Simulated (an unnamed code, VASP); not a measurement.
As2Se in VASP and in the unnamed code

The input INCAR:

```
PREC     = Accurate       # precision mode
ENCUT    = 600            # plane-wave cutoff, eV
EDIFF    = 1E-6           # SCF threshold, eV
ISMEAR   = 0              # smearing method
SIGMA    = 0.1            # smearing width, eV
LREAL    = False          # projectors in reciprocal space
LASPH    = True           # aspherical terms in the spheres
NELM     = 100            # most SCF steps
ALGO     = Normal         # electronic algorithm
ISIF     = 3              # what is computed and relaxed
LWAVE    = False          # write WAVECAR
LCHARG   = False          # write CHGCAR
GGA      = PE             # functional
IBRION   = 2              # ionic algorithm
NSW      = 100            # ionic steps
EDIFFG   = -0.005         # ionic threshold
```

KPOINTS

```
regular mesh
0
Gamma
  8 8 8
```

Contents of POSCAR:

```
As2Se
1.0
   -3.5294180000      3.5294180000      2.6535710000
    3.5294180000     -3.5294180000      2.6535710000
    3.5294180000      3.5294180000     -2.6535710000
As Se
4 2
Direct
    0.8750000000      0.1250000000      0.7500000000
    0.3750000000      0.1250000000      0.2500000000
    0.8750000000      0.6250000000      0.7500000000
    0.8750000000      0.1250000000      0.2500000000
    0.5000000000      0.5000000000      0.0000000000
    0.2500000000      0.7500000000      0.5000000000
```

Input for the unnamed code:

```yaml
crystal:
  lattice:
    - [-3.529418, 3.529418, 2.653571]
    - [3.529418, -3.529418, 2.653571]
    - [3.529418, 3.529418, -2.653571]
  atoms:
    - { symbol: As, position: [0.875, 0.125, 0.75] }
    - { symbol: As, position: [0.375, 0.125, 0.25] }
    - { symbol: As, position: [0.875, 0.625, 0.75] }
    - { symbol: As, position: [0.875, 0.125, 0.25] }
    - { symbol: Se, position: [0.5, 0.5, 0.0] }
    - { symbol: Se, position: [0.25, 0.75, 0.5] }
basis:
  ecutwfc: 420
kpoints:
  mp_grid: { grid: [8, 8, 8] }
hamiltonian:
  xc: pbe
scf:
  occupations: { method: gaussian, width: 0.1 }
output:
  forces: true
  stress: true
  eigenvalues: true
relax:
  adjacent_minimum: "off"
  f_tol: 0.005
  max_steps: 80
  cell: { stress_tol: 0.05 }
```

Alike in both runs: task relaxation of cell and atoms; functional PBE; k mesh 8 × 8 × 8; occupations gaussian, width 0.1 eV; no spin polarisation.

|  | VASP | unnamed code |
| --- | --- | --- |
| version | VASP 6.6.1 | unnamed code |
| potentials or method | VASP PAW PBE potentials, release 64 (As, Se) | scalar-relativistic, plane waves, PAW |
| plane-wave cutoff (eV) | 600 | 420 |
| valence electrons in the cell | 32 | 92 |

```csv
,VASP,unnamed code,unnamed code less VASP
"gap on the k mesh at the Fermi level, each at its own relaxed structure (eV)",none,none,-
relaxed volume (Å³/atom),22.08,22.05,-0.025
relaxed length of the cell vector where the two differ most in proportion (Å),5.662,5.660,-0.0021
```

A gap of «none» marks a metal or a gap that the smearing closes. VASP's potentials hold 32 valence electrons a cell and the unnamed code's 92, so a difference there can come from the potentials and not from the codes.

Cost of the runs:

|  | VASP | unnamed code |
| --- | --- | --- |
| wall time | not given | 217 s |
| run on | 1 core | 1 thread |
| processor | Intel Xeon Platinum 8488C (Sapphire Rapids) | Intel Xeon at 2.7 GHz |
| launch command | `mpirun -np 1 vasp_std > vasp.out` | `dft run input.yaml --threads 1 --pin off --max-ram 2560MiB --backend cpu --events-out ev --progress --plain --runs-dir out` |

Each time is that of a single run on a shared host, so it is rough. The unnamed code's time covers its whole relaxation, of 4 steps. The unnamed code was a development build. These times show the scale of the cost.
